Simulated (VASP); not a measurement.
Set up this calculation in VASP 6.6.1, as the native input.

```
Task                   : single point
Functional             : PBE
Potentials or basis    : VASP PAW PBE potentials, release 64 (Ti_sv, O)
Cutoff                 : 520 eV
k mesh                 : 7 × 6 × 1
Occupations            : gaussian, width 0.1 eV
Spin                   : no spin polarisation
Dipole correction      : yes
Further INCAR settings : ALGO = Normal; EDIFF = 1e-06; NBANDS = 68
```

The structure of Ti9O lies in POSCAR:

```
Ti9O
1.0
    4.5793473384      0.0000000000      0.0000000000
   -2.2896736692      4.8731803162      0.0000000000
    0.0000000000      0.0000000000     20.8008028743
Ti O
9 1
Direct
    0.5259511638      0.0519023277      0.1923002696
    0.8311413966      0.6622827932      0.2107665516
    0.1363316294      0.2726632588      0.2292328336
    0.3570925604      0.7141851209      0.3030979614
    0.6640848036      0.3281368293      0.3193552712
    0.9697449199      0.9393324566      0.3378269323
    0.1905287717      0.3816414157      0.4115069868
    0.5011079537      0.0025593275      0.4254608481
    0.8026484483      0.6055378328      0.4471367250
    1.5526484483      1.1055378328      0.5039959853
```

The input as run:

INCAR

```
SYSTEM = Ti9O
  PREC = Accurate
  ENCUT = 520
  EDIFF = 1E-6
  ISMEAR = 0
  SIGMA = 0.1
  LREAL = .FALSE.
  LASPH = .TRUE.
  NELM = 60
  ALGO = Normal
  ISIF = 2
  LWAVE = .FALSE.
  LCHARG = .FALSE.
  LDIPOL = .TRUE.
  IDIPOL = 3
  DIPOL = 0.5 0.5 0.338
  GGA = PE
  NBANDS = 68
```

KPOINTS

```
regular mesh
0
G
  7 6 1
  0 0 0
```

Potentials or basis: VASP PAW PBE potentials, release 64 (Ti_sv, O).

Run with:

```console
$ cat potpaw_PBE.64/Ti_sv/POTCAR potpaw_PBE.64/O/POTCAR > POTCAR
$ mpirun -np 1 vasp_std > vasp.out
```

It gave:

* Largest force: 1.413 eV/Å
* Band gap on the k mesh: zero (bands 57 and 58 overlap by 0.12 eV)

It took 24 min on 1 thread of Intel(R) Xeon(R) 6975P-C (Granite Rapids), with other jobs on the host, peak memory 0.78 GiB.
